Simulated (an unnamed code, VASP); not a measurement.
# Two plane-wave programs on Hf2Si

File POSCAR:

```
Hf2Si
1.0
   -3.2753522240      3.2753522240      2.5828233930
    3.2753522240     -3.2753522240      2.5828233930
    3.2753522240      3.2753522240     -2.5828233930
Hf Si
4 2
Direct
    0.8435136200      0.6564863800      0.5000000000
    0.3435136200      0.8435136200      0.1870272400
    0.1564863800      0.3435136200      0.5000000000
    0.6564863800      0.1564863800      0.8129727600
    0.7500000000      0.7500000000      0.0000000000
    0.2500000000      0.2500000000      0.0000000000
```

File INCAR.step1:

```
PREC = Accurate
ENCUT = 520
ISMEAR = -1
SIGMA = 0.5
LREAL = F
LASPH = T
NELM = 100
NBANDS = 33
GGA = PE
ALGO = Normal
EDIFF = 1E-4
LWAVE = T
LCHARG = F
```

INCAR.step2

```
PREC = Accurate
ENCUT = 520
EDIFF = 1E-7
ISMEAR = -1
SIGMA = 0.5
LREAL = F
LASPH = T
NELM = 100
ALGO = Normal
ISIF = 2
LWAVE = F
LCHARG = T
METAGGA = R2SCAN
LMIXTAU = T
LELF = T
LVHAR = T
NBANDS = 33
ISTART = 1
```

KPOINTS

```
Automatic mesh
0
Gamma
  10 10 10
```

Input for the unnamed code:

```yaml
crystal:
  lattice:
    - [-3.275352224, 3.275352224, 2.582823393]
    - [3.275352224, -3.275352224, 2.582823393]
    - [3.275352224, 3.275352224, -2.582823393]
  atoms:
    - { symbol: Hf, position: [0.84351362, 0.65648638, 0.5] }
    - { symbol: Hf, position: [0.34351362, 0.84351362, 0.18702724] }
    - { symbol: Hf, position: [0.15648638, 0.34351362, 0.5] }
    - { symbol: Hf, position: [0.65648638, 0.15648638, 0.81297276] }
    - { symbol: Si, position: [0.75, 0.75, 0.0] }
    - { symbol: Si, position: [0.25, 0.25, 0.0] }
basis:
  ecutwfc: 500
kpoints:
  mp_grid: { grid: [10, 10, 10] }
hamiltonian:
  xc: r2scan
scf:
  occupations: { method: fermi_dirac, width: 0.5 }
output:
  forces: true
  stress: true
  eigenvalues: true
```

Alike in both runs: task single point; functional r2SCAN; k mesh 10 × 10 × 10; occupations fermi-dirac, width 0.5 eV; no spin polarisation.

```csv
,VASP,unnamed code
version,VASP 6.6.1,unnamed code
potentials or method,"VASP PAW PBE potentials, release 64 (Hf_pv, Si)","scalar-relativistic, plane waves, PAW"
plane-wave cutoff (eV),520,500
valence electrons in the cell,48,112
```

VASP gave:

| Property | Result |
| --- | --- |
| gap on the k mesh at the Fermi level (eV) | none |
| pressure (GPa) | 1.6 |
| traceless stress, the component that is largest in VASP (GPa) | 1.49 |
| rms of the force components (eV/Å) | 0.205 |

Problem. Which values does the unnamed code return?

Solution. gap on the k mesh at the Fermi level (eV): none; pressure (GPa): 2.1; traceless stress, the component that is largest in VASP (GPa): 1.52; rms of the force components (eV/Å): 0.209.

VASP's potentials were made for PBE, not for r2SCAN. Atom by atom the forces differ by 0.004 eV/Å (rms over components). A gap of «none» marks a metal or a gap that the smearing closes. VASP's potentials hold 48 valence electrons a cell and the unnamed code's 112, so a difference there can come from the potentials and not from the codes.

Spin-orbit coupling is off throughout.

Run times:

|  | unnamed code | VASP |
| --- | --- | --- |
| wall time | 57 s | not given |
| run on | 1 thread | 1 core |
| processor | virtual AMD Turin (Zen 5) | Intel Xeon Platinum 8488C (Sapphire Rapids) |
| launch command | `dft run input.yaml --threads 1 --pin off --max-ram 2560MiB --backend cpu --events-out ev --progress --plain --runs-dir out` | `mpirun -np 1 vasp_std > vasp.out` |

Each time is that of a single run on a shared host, so it is rough. A run may also have computed things that aren't shown. The unnamed code was a development build.
